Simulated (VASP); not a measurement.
# H22SO10 in VASP: further runs

The runs below take H22SO10 through single point, with LDA.

Everything below comes from runs of VASP 6.6.1. Logs are shortened: lines on timing, memory, paths and dates and some standing lists are left out, and cuts for length are marked.

## 1. The cell of the first run

The cell holds an amorphous packing of atoms, 33 atoms: a = 7.114 Å, b = 7.114 Å, c = 7.114 Å, α = 90.00°, β = 90.00°, γ = 90.00°.

## 2. Single point, LDA

Input file INCAR:

```
SYSTEM = H22SO10
PREC = Accurate
ENCUT = 520
EDIFF = 1E-6
ISMEAR = -1
SIGMA = 0.02
LREAL = Auto
LASPH = .TRUE.
NELM = 100
ALGO = Normal
ISIF = 2
LWAVE = .FALSE.
LCHARG = .FALSE.
GGA = CA
NBANDS = 66
```

Input file KPOINTS:

```
Automatic mesh
0
G
  1 1 1
  0 0 0
```

Input file POSCAR:

```
H22SO10
1.0
    7.1137870000      0.0000000000      0.0000000000
    0.0000000000      7.1137870000      0.0000000000
    0.0000000000      0.0000000000      7.1137870000
O H S
10 22 1
Direct
    0.7173902265      0.1940507153      0.7260084883
    0.2252676651      0.0781096914      0.4061296723
    0.2572015516      0.6529118179     -0.0442995157
    0.0263900670      0.2800153707      0.9312930817
    0.1945687802      0.5631181467      0.3089810556
    0.5498351682      0.8965020879      0.4359602624
    0.3467428150      0.2046003477      0.0849253433
    0.5691413481      0.4475600415      0.9623954364
    0.3816575091     -0.0249374663      0.7981865689
    0.9076288351      0.0741297934      0.2230577037
    0.8475687227      0.2039183456      0.7773833900
    0.7286482111      0.1551615759      0.5945648705
    0.2924198911      0.1324400129      0.2919081785
    0.0971029022      0.0553008281      0.3485217141
    0.3025000608      0.7807905362     -0.0795389321
    0.2279744978      0.6421570052      0.0947220946
    0.1589142008      0.2553755850      0.9858580879
    0.0199322435      0.4172931106      0.9278004715
    0.1119378698      0.6163055938      0.4097084842
    0.1890422675      0.4267289243      0.3246844618
    0.4163842091      0.9381688150      0.4173613446
    0.5414082424      0.7594262454      0.4310703018
    0.4479403809      0.3071369228      0.0504532239
    0.3711777783      0.1045928717     -0.0121922416
    0.6103750872      0.3796435279      0.8466637645
    0.4620179234      0.5348150254      0.9328992975
    0.3057281563      0.0229306892      0.6923735694
    0.5111967641     -0.0225477109      0.7471325798
    0.9229920580      0.1547186449      0.1083063841
    0.7886094591      0.0049129833      0.2155435404
    1.0759165232      0.6966512491      0.7769996578
    1.0498566755      0.8991351295      0.5869609278
    0.9482718090      0.7444820429      0.6366082320
```

Potentials or basis: VASP PAW LDA potentials, release 64 (O, H, S).

Started as:

```bash
> cat potpaw_LDA.64/O/POTCAR potpaw_LDA.64/H/POTCAR potpaw_LDA.64/S/POTCAR > POTCAR
> mpirun -np 1 vasp_gam > vasp.out
```

OUTCAR:

```text
SYSTEM = H22SO10
   PREC = Accurate
   ENCUT = 520
   EDIFF = 1E-6
   ISMEAR = -1
   LREAL = Auto
   LASPH = .TRUE.
   NELM = 100
   ISIF = 2
   GGA = CA

 ion  position               nearest neighbor table
   1  0.717  0.194  0.726-  12 0.98  11 1.00
   2  0.225  0.078  0.406-  14 1.01  13 1.02
   3  0.257  0.653  0.956-  15 1.00  16 1.01
   4  0.026  0.280  0.931-  18 0.98  17 1.03
   5  0.195  0.563  0.309-  20 0.98  19 1.00
   6  0.550  0.897  0.436-  22 0.98  21 1.00
   7  0.347  0.205  0.085-  24 1.01  23 1.05
   8  0.569  0.448  0.962-  25 1.00  26 1.01
   9  0.382  0.975  0.798-  27 0.99  28 0.99
  10  0.908  0.074  0.223-  30 0.98  29 1.00
  11  0.848  0.204  0.777-   1 1.00
  12  0.729  0.155  0.595-   1 0.98
  13  0.292  0.132  0.292-   2 1.02
  14  0.097  0.055  0.349-   2 1.01
  15  0.303  0.781  0.920-   3 1.00
  16  0.228  0.642  0.095-   3 1.01
[... 14 lines left out ...]
  31  0.076  0.697  0.777-  33 1.39
  32  0.050  0.899  0.587-  33 1.36
  33  0.948  0.744  0.637-  32 1.36  31 1.39

  LATTYP: Found a simple cubic cell.
 ALAT       =     7.1137870000

  Lattice vectors:

 A1 = (   7.1137870000,   0.0000000000,   0.0000000000)
 A2 = (   0.0000000000,   7.1137870000,   0.0000000000)
 A3 = (   0.0000000000,   0.0000000000,   7.1137870000)

Analysis of symmetry for initial positions (statically):
=====================================================================
 Subroutine PRICEL returns:
 Original cell was already a primitive cell.

 Routine SETGRP: Setting up the symmetry group for a
 simple cubic supercell.

 Subroutine GETGRP returns: Found  1 space group operations
 (whereof  1 operations were pure point group operations)
 out of a pool of 48 trial point group operations.

The static configuration has the point symmetry C_1 .

Analysis of symmetry for dynamics (positions and initial velocities):
=====================================================================
 Subroutine PRICEL returns:
 Original cell was already a primitive cell.

 Routine SETGRP: Setting up the symmetry group for a
 simple cubic supercell.

 Subroutine GETGRP returns: Found  1 space group operations
 (whereof  1 operations were pure point group operations)
 out of a pool of 48 trial point group operations.

The dynamic configuration has the point symmetry C_1 .

 Subroutine INISYM returns: Found  1 space group operations
 (whereof  1 operations are pure point group operations),
 and found     1 'primitive' translations

[... 135 lines left out ...]
   NSW    =      0    number of steps for IOM
   IBRION =     -1    ionic relax: 0-MD 1-quasi-New 2-CG
   NFREE  =      0    steps in history (QN), initial steepest desc. (CG)
   ISIF   =      2    stress and relaxation
   ISYM   =      2    0-nonsym 1-usesym 2-fastsym
   POTIM  = 0.5000    time-step for ionic-motion
   TEBEG  =    0.0;   TEEND  =   0.0 temperature during run
   PSTRESS=    0.0 pullay stress
   NELECT =      88.0000    total number of electrons
   NUPDOWN=      -1.0000    fix difference up-down
   EMIN   =  10.00;   EMAX   =-10.00  energy-range for DOS
   EFERMI =   0.00;   METHOD = LEGACY
   ISMEAR =    -1;   SIGMA  =   0.02  broadening in eV -4-tet -1-fermi 0-gaus
   EFERMI_NEDOS =   21; number of points for ismear=-14 and -15
   IALGO  =     38    algorithm
   IMIX   =      4    mixing-type and parameters
     AMIX     =   0.40;   BMIX     =  1.00
     AMIX_MAG =   1.60;   BMIX_MAG =  1.00
  volume/ion in A,a.u.               =      10.91        73.62
  Fermi-wavevector in a.u.,A,eV,Ry     =   1.023611  1.934344 14.255900  1.047779
  Thomas-Fermi vector in A             =   2.157354
   LORBIT       =      0    0 simple, 1 ext, 2 COOP (PROOUT), +10 PAW based schemes
   GGA     = CA    functional components
   LHFCALC =     F    Hartree Fock is set to
   AEXX    =    0.0000 exact exchange contribution
   IVDW    =     0    specifies the selected vdW correction
   LEPSILON=     F    determine dielectric tensor
   LRPA    =     F    only Hartree local field effects (RPA)
 non-spin polarized calculation
  energy-cutoff  :      520.00
  volume of cell :      360.00
 maximum number of plane-waves:      4886
 NGX is ok and might be reduce to    54
   NGX = 27   NGY = 27   NGZ = 27

 number of electron      87.9999997 magnetization

 Free energy of the ion-electron system (eV)
  ---------------------------------------------------
  ext. energy  EPLUGINS =         0.00000000
  ---------------------------------------------------
  free energy    TOTEN  =      -167.79461919 eV

  energy without entropy =     -167.79461919  energy(sigma->0) =     -167.79461919

 E-fermi :  -2.7757     XC(G=0):  -7.1330

 val. band max:       -3.2900353770   @ k =   0.0000   0.0000   0.0000
 cond. band min:       0.7833101218   @ k =   0.0000   0.0000   0.0000
 fundamental gap:      4.0733454987
 Fermi energy:        -2.7756826020

 k-point     1 :       0.0000    0.0000    0.0000
  band No.  band energies     occupation
      1     -22.8279      2.00000
      2     -22.3078      2.00000
      3     -22.0484      2.00000
      4     -21.9147      2.00000
      5     -21.8057      2.00000
      6     -21.7346      2.00000
[... 48 lines left out ...]
     55       5.5213      0.00000
     56       5.6375      0.00000
 [bands above 56 left out]

------------------------ aborting loop because EDIFF is reached ----------------------------------------

  FORCE on cell =-STRESS in cart. coord.  units (eV):
  Direction    XX          YY          ZZ          XY          YZ          ZX
  --------------------------------------------------------------------------------------
  -------------------------------------------------------------------------------------
  Total       -2.7704929     -1.3260517     -4.1317511     -1.0790295      0.2702515      0.0495066
  in kB      -12.3300561     -5.9015824    -18.3883245     -4.8022118      1.2027521      0.2203286
  external PRESSURE =     -12.2066543 kB  Pullay stress =       0.0000000 kB

 VOLUME and BASIS-vectors are now :
 -----------------------------------------------------------------------------
  energy-cutoff  :      520.00
  volume of cell :      360.00
      direct lattice vectors                 reciprocal lattice vectors
     7.113787000  0.000000000  0.000000000     0.140572103  0.000000000  0.000000000
     0.000000000  7.113787000  0.000000000     0.000000000  0.140572103  0.000000000
     0.000000000  0.000000000  7.113787000     0.000000000  0.000000000  0.140572103

 POSITION                                       TOTAL-FORCE (eV/Angst)
 -----------------------------------------------------------------------------------
      5.10336      1.38044      5.16467        -0.034501     -0.019044      0.019160
      1.60251      0.55566      2.88912         0.074857     -0.004549      0.097945
      1.82968      4.64468      6.79865        -0.005367     -0.104598     -0.118362
      0.18773      1.99197      6.62502        -0.025062     -0.089864      0.033365
      1.38412      4.00590      2.19803         0.033510      0.115357     -0.069375
      3.91141      6.37752      3.10133         0.036650     -0.050378     -0.031313
[... 25 lines left out ...]
      0.35467      6.39626      4.17552        -0.077876     -0.107412      0.040486
      6.74580      5.29609      4.52870         0.148000      0.053449     -0.047686
 -----------------------------------------------------------------------------------
    total drift:                               -0.014981      0.011271      0.002691

  FREE ENERGIE OF THE ION-ELECTRON SYSTEM (eV)
  ---------------------------------------------------
  free  energy   TOTEN  =      -167.7946191909 eV

  energy  without entropy=     -167.7946191909  energy(sigma->0) =     -167.79461919
```

OSZICAR:

```text
N       E                     dE             d eps       ncg     rms          rms(c)
DAV:   1     0.651491741289E+03    0.65149E+03   -0.47417E+04   140   0.123E+03
DAV:   2    -0.117646395291E+03   -0.76914E+03   -0.74382E+03   174   0.291E+02
DAV:   3    -0.182857087300E+03   -0.65211E+02   -0.64826E+02   168   0.905E+01
DAV:   4    -0.183848881343E+03   -0.99179E+00   -0.99034E+00   160   0.126E+01
DAV:   5    -0.183866574612E+03   -0.17693E-01   -0.17688E-01   176   0.158E+00    0.253E+01
DAV:   6    -0.168705942060E+03    0.15161E+02   -0.50628E+01   152   0.267E+01    0.993E+00
DAV:   7    -0.168138934356E+03    0.56701E+00   -0.18264E+00   160   0.494E+00    0.628E+00
DAV:   8    -0.167799033371E+03    0.33990E+00   -0.59077E-01   160   0.349E+00    0.839E-01
DAV:   9    -0.167787991159E+03    0.11042E-01   -0.64601E-02   160   0.117E+00    0.407E-01
DAV:  10    -0.167792502164E+03   -0.45110E-02   -0.16845E-02   160   0.529E-01    0.204E-01
DAV:  11    -0.167793187559E+03   -0.68539E-03   -0.14492E-03   160   0.241E-01    0.101E-01
DAV:  12    -0.167794256285E+03   -0.10687E-02   -0.65486E-04   144   0.120E-01    0.336E-02
DAV:  13    -0.167794552219E+03   -0.29593E-03   -0.13241E-04   160   0.480E-02    0.253E-02
DAV:  14    -0.167794605192E+03   -0.52973E-04   -0.24771E-05   160   0.193E-02    0.107E-02
DAV:  15    -0.167794616250E+03   -0.11058E-04   -0.99369E-06   152   0.174E-02    0.724E-03
DAV:  16    -0.167794618778E+03   -0.25285E-05   -0.22138E-06   144   0.762E-03    0.412E-03
DAV:  17    -0.167794619191E+03   -0.41264E-06   -0.75958E-07   120   0.399E-03
   1 F= -.16779462E+03 E0= -.16779462E+03  d E =-.724146E-11
```

stdout:

```text
POSCAR found type information on POSCAR O H S
 POSCAR found :  3 types and      33 ions
 scaLAPACK will be used
 LDA part: xc-table for (Slater(with rela. corr.)+CA(PZ))
 , standard interpolation
 POSCAR, INCAR and KPOINTS ok, starting setup
 FFT: planning ... GRIDC
 FFT: planning ... GRID_SOFT
 FFT: planning ... GRID
 WAVECAR not read
 entering main loop
```

It took 42 s on 1 thread of Intel Xeon Platinum 8175M at 2.50GHz (Skylake/Cascade Lake), shared host; peak memory 0.29 GiB.

What came out:

- Free energy: -167.7946 eV
- Pressure: -1.2 GPa
- Largest force: 0.225 eV/Å
- Band gap on the k mesh: 4.07 eV

Forces on the atoms (eV/Å):
```
O   -0.035 -0.019  0.019
O    0.075 -0.005  0.098
O   -0.005 -0.105 -0.118
O   -0.025 -0.090  0.033
O    0.034  0.115 -0.069
O    0.037 -0.050 -0.031
O   -0.122 -0.004  0.084
O    0.012 -0.070 -0.010
O   -0.052 -0.078  0.098
O   -0.177 -0.096  0.024
H    0.107  0.019  0.176
H   -0.052 -0.052 -0.148
H    0.074  0.057 -0.072
H   -0.127  0.009  0.002
H    0.032  0.109 -0.055
H   -0.002 -0.025  0.093
H    0.007 -0.064  0.031
H   -0.110  0.148  0.027
H   -0.023  0.047 -0.013
H    0.051 -0.148 -0.014
H   -0.069  0.172 -0.019
H    0.158 -0.016 -0.003
H    0.068  0.087 -0.010
H    0.002 -0.112 -0.093
H    0.055 -0.072 -0.043
H   -0.104  0.077 -0.004
H   -0.113  0.072 -0.160
H    0.177  0.041 -0.003
H    0.038  0.063  0.038
H    0.051  0.046  0.214
H   -0.034 -0.003 -0.065
H   -0.078 -0.107  0.040
S    0.148  0.053 -0.048
```

Stress tensor (GPa, compression positive):
```
-1.23 -0.48  0.02
-0.48 -0.59  0.12
 0.02  0.12 -1.84
```

Levels at points of the mesh, in eV from the valence-band top:
```tsv
k point	band 40	band 41	band 42	band 43	band 44	band 45	band 46	band 47	band 48	band 49
(0.00, 0.00, 0.00)	-0.92	-0.77	-0.65	-0.64	0.00	4.07	5.90	6.78	7.08	7.28
```

Caveat: the k points lie up to 0.88 Å⁻¹ apart.

(Continued in part 2 of 3.)
